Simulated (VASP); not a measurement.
# H4CO in VASP: single point with PBE+D3(BJ)

Aim: the single point of H4CO with PBE+D3(BJ).

Everything below comes from runs of VASP 6.6.1. Logs are shortened: lines on timing, memory, paths and dates and some standing lists are left out, and cuts for length are marked.

## Step 1: The cell of the first run

The cell holds a disordered packing, 36 atoms: a = 7.619 Å, b = 7.619 Å, c = 7.619 Å, α = 90.00°, β = 90.00°, γ = 90.00°.

## Step 2: Single point, PBE+D3(BJ)

INCAR

```
  PREC = Accurate
  ENCUT = 520
  EDIFF = 1E-6
  ISMEAR = -1
  SIGMA = 0.05
  LREAL = Auto
  LASPH = True
  NELM = 120
  ALGO = Normal
  ISIF = 2
  LWAVE = False
  LCHARG = False
  GGA = PE
  IVDW = 12
  NBANDS = 66
  GGA_COMPAT = False
```

KPOINTS

```
Automatic mesh
0
Gamma
  1 1 1
```

POSCAR

```
H4CO
1.0
    7.6185600000      0.0000000000      0.0000000000
    0.0000000000      7.6185600000      0.0000000000
    0.0000000000      0.0000000000      7.6185600000
C O H
6 6 24
Direct
    0.2964470976      0.9449029738      0.4991756972
    0.7255964382      0.5872763357      0.5430553805
    0.2724005586      0.3308367986      0.7563109039
    0.0200169061      0.2853295111      0.2439043599
    0.4765598748      0.6817823841      0.0927603117
    0.8438733829      0.0698294691      0.7661552839
    0.3191154234      0.7969222530      0.6069650958
    0.6260369414      0.4598375546      0.4316169985
    0.2902779528      0.1771200857      0.8644021967
   -0.1711478285      0.2512679561      0.2497716104
    0.3668147261      0.5929466986      0.2103022093
    0.7420168641      0.0776787214      0.9261067708
    0.3598711568      1.0606335055      0.5573887979
    0.3068690146      0.6993053805      0.5328697287
    0.3452752226      0.9283512895      0.3530588458
    0.1577988491      0.9613365255      0.4790669103
    0.6264307166      0.6946719590      0.5508915071
    0.7093991515      0.3936176915      0.3474409862
    0.7566259241      0.5202557964      0.6726336736
    0.8373104629      0.6308147471      0.4624233451
    0.1395801831      0.3149282804      0.7015367734
    0.4110356813      0.1571688088      0.8866767473
    0.2854213920      0.4465017011      0.8527464508
    0.3693086358      0.3425056704      0.6513435610
    0.0433021463      0.3818438130      0.3528750840
   -0.2020591818      0.2222861013      0.1335160450
    0.0934297295      0.1663306452      0.2800660492
    0.0695013231      0.3470734627      0.1209808678
    0.3819881972      0.7480547505      0.0080330141
    0.4480374244      0.5556430612      0.3118962114
    0.5621534778      0.7781785534      0.1692445817
    0.5717353411      0.5893764701      0.0205681914
    0.8454878612      0.2033848916      0.7116174185
    0.7446420321     -0.0471873950      0.9514133905
    0.9753943002      0.0069041919      0.7862771967
    0.7873928931     -0.0148978285      0.6726730511
```

Potentials or basis: VASP PAW PBE potentials, release 64 (C, O, H).

Run with:

```bash
cat potpaw_PBE.64/C/POTCAR potpaw_PBE.64/O/POTCAR potpaw_PBE.64/H/POTCAR > POTCAR
mpirun -np 1 vasp_gam > vasp.out
```

OUTCAR:

```text
PREC = Accurate
   ENCUT = 520
   EDIFF = 1E-6
   ISMEAR = -1
   LREAL = Auto
   LASPH = True
   NELM = 120
   ISIF = 2
   GGA = PE
   IVDW = 12
 IVDW          = 12

 ion  position               nearest neighbor table
   1  0.296  0.945  0.499-  16 1.07  13 1.10  15 1.18   7 1.41
   2  0.726  0.587  0.543-  20 1.10  17 1.12  19 1.14   8 1.50
   3  0.272  0.331  0.756-  24 1.09  21 1.10  23 1.15   9 1.44
   4  0.020  0.285  0.244-  27 1.10  28 1.11  25 1.12  10 1.48
   5  0.477  0.682  0.093-  29 1.09  31 1.14  32 1.15  11 1.40
   6  0.844  0.070  0.766-  36 1.05  33 1.10  35 1.12  12 1.45
   7  0.319  0.797  0.607-  14 0.94   1 1.41
   8  0.626  0.460  0.432-  18 1.03   2 1.50
   9  0.290  0.177  0.864-  22 0.95   3 1.44
  10  0.829  0.251  0.250-  26 0.94   4 1.48
  11  0.367  0.593  0.210-  30 1.03   5 1.40
  12  0.742  0.078  0.926-  34 0.97   6 1.45
  13  0.360  0.061  0.557-   1 1.10
  14  0.307  0.699  0.533-   7 0.94
  15  0.345  0.928  0.353-   1 1.18
  16  0.158  0.961  0.479-   1 1.07
  17  0.626  0.695  0.551-   2 1.12
  18  0.709  0.394  0.347-   8 1.03
[... 16 lines left out ...]
  35  0.975  0.007  0.786-   6 1.12
  36  0.787  0.985  0.673-   6 1.05

  LATTYP: Found a simple cubic cell.
 ALAT       =     7.6185600000

  Lattice vectors:

 A1 = (   7.6185600000,   0.0000000000,   0.0000000000)
 A2 = (   0.0000000000,   7.6185600000,   0.0000000000)
 A3 = (   0.0000000000,   0.0000000000,   7.6185600000)

Analysis of symmetry for initial positions (statically):
=====================================================================
 Subroutine PRICEL returns:
 Original cell was already a primitive cell.

 Routine SETGRP: Setting up the symmetry group for a
 simple cubic supercell.

 Subroutine GETGRP returns: Found  1 space group operations
 (whereof  1 operations were pure point group operations)
 out of a pool of 48 trial point group operations.

The static configuration has the point symmetry C_1 .

Analysis of symmetry for dynamics (positions and initial velocities):
=====================================================================
 Subroutine PRICEL returns:
 Original cell was already a primitive cell.

 Routine SETGRP: Setting up the symmetry group for a
 simple cubic supercell.

 Subroutine GETGRP returns: Found  1 space group operations
 (whereof  1 operations were pure point group operations)
 out of a pool of 48 trial point group operations.

The dynamic configuration has the point symmetry C_1 .

 Subroutine INISYM returns: Found  1 space group operations
 (whereof  1 operations are pure point group operations),
 and found     1 'primitive' translations

----------------------------------------------------------------------------------------

                                     Primitive cell

  volume of cell :     442.1999

  direct lattice vectors                    reciprocal lattice vectors
     7.618560000  0.000000000  0.000000000     0.131258401  0.000000000  0.000000000
     0.000000000  7.618560000  0.000000000     0.000000000  0.131258401  0.000000000
     0.000000000  0.000000000  7.618560000     0.000000000  0.000000000  0.131258401

  length of vectors
     7.618560000  7.618560000  7.618560000     0.131258401  0.131258401  0.131258401

  position of ions in fractional coordinates (direct lattice)
     0.296447098  0.944902974  0.499175697
     0.725596438  0.587276336  0.543055381
     0.272400559  0.330836799  0.756310904
     0.020016906  0.285329511  0.243904360
     0.476559875  0.681782384  0.092760312
     0.843873383  0.069829469  0.766155284
[... 28 lines left out ...]
     0.975394300  0.006904192  0.786277197
     0.787392893  0.985102172  0.672673051

  ion indices of the primitive-cell ions
   primitive index   ion index
                 1           1
                 2           2
                 3           3
                 4           4
                 5           5
                 6           6
[... 28 lines left out ...]
                35          35
                36          36

----------------------------------------------------------------------------------------

 KPOINTS: Automatic mesh

Automatic generation of k-mesh.
 Grid dimensions read from file:
 generate k-points for:    1    1    1

 Generating k-lattice:

  Cartesian coordinates                     Fractional coordinates (reciprocal lattice)
     0.131258401  0.000000000  0.000000000     1.000000000  0.000000000  0.000000000
     0.000000000  0.131258401  0.000000000     0.000000000  1.000000000  0.000000000
     0.000000000  0.000000000  0.131258401     0.000000000  0.000000000  1.000000000

  Length of vectors
     0.131258401  0.131258401  0.131258401

  Shift w.r.t. Gamma in fractional coordinates (k-lattice)
     0.000000000  0.000000000  0.000000000

 Subroutine IBZKPT returns following result:
 ===========================================

 Found      1 irreducible k-points:

 Following reciprocal coordinates:
            Coordinates               Weight
  0.000000  0.000000  0.000000      1.000000
   k-points           NKPTS =      1   k-points in BZ     NKDIM =      1   number of bands    NBANDS=     66
   number of dos      NEDOS =    301   number of ions     NIONS =     36
   total plane-waves  NPLWV = 216000
   dimension x,y,z NGX =    60 NGY =   60 NGZ =   60
   dimension x,y,z NGXF=   120 NGYF=  120 NGZF=  120
   ions per type =               6   6  24
   NGX,Y,Z   is equivalent  to a cutoff of  13.09, 13.09, 13.09 a.u.
   NGXF,Y,Z  is equivalent  to a cutoff of  26.19, 26.19, 26.19 a.u.
 SYSTEM =  unknown system
   PREC   = accura    normal or accurate (medium, high low for compatibility)
   ISTART =      0    job   : 0-new  1-cont  2-samecut
   ICHARG =      2    charge: 1-file 2-atom 10-const
   ISPIN  =      1    spin polarized calculation?
   LNONCOLLINEAR =      F non collinear calculations
   LSORBIT =      F    spin-orbit coupling
   LASPH  =      T    aspherical Exc in radial PAW
   ENCUT  =  520.0 eV  38.22 Ry    6.18 a.u.  14.17 14.17 14.17*2*pi/ulx,y,z
   NELM   =    120;   NELMIN=  2; NELMDL= -5     # of ELM steps
   EDIFF  = 0.1E-05   stopping-criterion for ELM
   LREAL  =      T    real-space projection
   EDIFFG = 0.1E-04   stopping-criterion for IOM
   NSW    =      0    number of steps for IOM
   IBRION =     -1    ionic relax: 0-MD 1-quasi-New 2-CG
   NFREE  =      0    steps in history (QN), initial steepest desc. (CG)
   ISIF   =      2    stress and relaxation
   ISYM   =      2    0-nonsym 1-usesym 2-fastsym
   POTIM  = 0.5000    time-step for ionic-motion
   TEBEG  =    0.0;   TEEND  =   0.0 temperature during run
   PSTRESS=    0.0 pullay stress
   NELECT =      84.0000    total number of electrons
   NUPDOWN=      -1.0000    fix difference up-down
   EMIN   =  10.00;   EMAX   =-10.00  energy-range for DOS
   EFERMI =   0.00;   METHOD = LEGACY
   ISMEAR =    -1;   SIGMA  =   0.05  broadening in eV -4-tet -1-fermi 0-gaus
   EFERMI_NEDOS =   21; number of points for ismear=-14 and -15
   IALGO  =     38    algorithm
   IMIX   =      4    mixing-type and parameters
     AMIX     =   0.40;   BMIX     =  1.00
     AMIX_MAG =   1.60;   BMIX_MAG =  1.00
  volume/ion in A,a.u.               =      12.28        82.89
  Fermi-wavevector in a.u.,A,eV,Ry     =   0.941084  1.778391 12.049850  0.885639
  Thomas-Fermi vector in A             =   2.068560
   LORBIT       =      0    0 simple, 1 ext, 2 COOP (PROOUT), +10 PAW based schemes
   GGA     = PE    functional components
   LHFCALC =     F    Hartree Fock is set to
   AEXX    =    0.0000 exact exchange contribution
   IVDW    =    12    specifies the selected vdW correction
   LEPSILON=     F    determine dielectric tensor
   LRPA    =     F    only Hartree local field effects (RPA)
 non-spin polarized calculation
  energy-cutoff  :      520.00
  volume of cell :      442.20
 maximum number of plane-waves:      5919
 NGX is ok and might be reduce to    60

 number of electron      84.0000007 magnetization

 Free energy of the ion-electron system (eV)
  ---------------------------------------------------
  ext. energy  EPLUGINS =         0.00000000
  ---------------------------------------------------
  free energy    TOTEN  =      -181.43436337 eV

  energy without entropy =     -181.43436337  energy(sigma->0) =     -181.43436337

 E-fermi :  -1.9416     XC(G=0):  -6.0247

 val. band max:       -3.1852553926   @ k =   0.0000   0.0000   0.0000
 cond. band min:       1.1439005055   @ k =   0.0000   0.0000   0.0000
 fundamental gap:      4.3291558981
 Fermi energy:        -1.9416117656

 k-point     1 :       0.0000    0.0000    0.0000
  band No.  band energies     occupation
      1     -23.5688      2.00000
      2     -23.0805      2.00000
      3     -23.0546      2.00000
      4     -22.5536      2.00000
      5     -22.3679      2.00000
      6     -21.7624      2.00000
[... 46 lines left out ...]
     53       4.4157      0.00000
     54       4.6933      0.00000
 [bands above 54 left out]

------------------------ aborting loop because EDIFF is reached ----------------------------------------

 Edisp (eV)   -1.09706

 E8    (eV) :    -0.2346

  FORCE on cell =-STRESS in cart. coord.  units (eV):
  Direction    XX          YY          ZZ          XY          YZ          ZX
  --------------------------------------------------------------------------------------
  -------------------------------------------------------------------------------------
  Total      -2.79861    -0.13549    -3.41316     1.25827    -1.31631     0.57915
  in kB     -10.13990    -0.49089   -12.36656     4.55897    -4.76927     2.09837
  external pressure =       -7.67 kB  Pullay stress =        0.00 kB

 VOLUME and BASIS-vectors are now :
 -----------------------------------------------------------------------------
  energy-cutoff  :      520.00
  volume of cell :      442.20
      direct lattice vectors                 reciprocal lattice vectors
     7.618560000  0.000000000  0.000000000     0.131258401  0.000000000  0.000000000
     0.000000000  7.618560000  0.000000000     0.000000000  0.131258401  0.000000000
     0.000000000  0.000000000  7.618560000     0.000000000  0.000000000  0.131258401

 POSITION                                       TOTAL-FORCE (eV/Angst)
 -----------------------------------------------------------------------------------
      2.25850      7.19880      3.80300         0.644684      0.239182     -2.334504
      5.52800      4.47420      4.13730        -1.498832     -1.074285     -1.083418
      2.07530      2.52050      5.76200        -0.273967      0.600138      1.842090
      0.15250      2.17380      1.85820        -0.284564      0.891899      1.191261
      3.63070      5.19420      0.70670         1.179711      0.233800      0.167531
      6.42910      0.53200      5.83700         1.201490      0.849341      0.362338
[... 28 lines left out ...]
      7.43110      0.05260      5.99030        -0.160812      0.954470      0.250623
      5.99880      7.50506      5.12480        -1.255404     -0.825982     -1.173822
 -----------------------------------------------------------------------------------
    total drift:                                0.000394      0.010629      0.008935

  FREE ENERGIE OF THE ION-ELECTRON SYSTEM (eV)
  ---------------------------------------------------
  free  energy   TOTEN  =      -182.5314234148 eV

  energy  without entropy=     -182.5314234147  energy(sigma->0) =     -182.53142341
```

It took 84 s on 1 thread of Intel Xeon (Emerald Rapids), shared host; peak memory 0.52 GiB.

What came out:

- Free energy: -182.5314 eV
- Pressure: -0.8 GPa
- Largest force: 2.434 eV/Å
- Band gap on the k mesh: 4.33 eV
- Dispersion energy per atom: -0.030 eV

Forces on the atoms (eV/Å):
```
C    0.645  0.239 -2.335
C   -1.499 -1.074 -1.083
C   -0.274  0.600  1.842
C   -0.285  0.892  1.191
C    1.180  0.234  0.168
C    1.201  0.849  0.362
O    0.841  0.793  1.296
O    0.735  0.170 -0.038
O   -0.981 -0.235 -0.467
O    1.693  0.676  1.137
O    0.514 -0.968  2.119
O    0.255 -0.586 -0.414
H   -0.215 -0.229 -0.034
H   -0.238 -1.657 -1.016
H   -0.082  0.008  1.856
H   -0.986  0.740  0.095
H    0.764 -0.127  0.725
H   -0.591  0.335  0.926
H    0.023  0.844 -0.880
H    0.269  0.055  0.616
H    0.134  0.581 -0.068
H    1.397 -0.233  0.314
H   -0.385 -0.544 -1.350
H    0.219 -0.072 -0.174
H    0.022 -0.406 -0.581
H   -0.761 -0.829 -1.887
H   -0.090 -0.012 -0.384
H   -0.407 -0.465  0.316
H    0.564  0.321 -0.661
H   -0.668 -0.213 -1.094
H   -0.520 -0.288 -0.798
H   -0.864  0.726  0.251
H    0.407 -0.187  0.021
H   -0.600 -0.066  0.951
H   -0.161  0.954  0.251
H   -1.255 -0.826 -1.174
```

Levels at points of the mesh, in eV from the valence-band top:
```
           k point  band 39  band 40  band 41  band 42  band 43  band 44  band 45  band 46
(0.00, 0.00, 0.00)    -0.40    -0.22    -0.13     0.00     4.33     5.46     5.85     6.27
```

Caveat: the k points lie up to 0.82 Å⁻¹ apart.
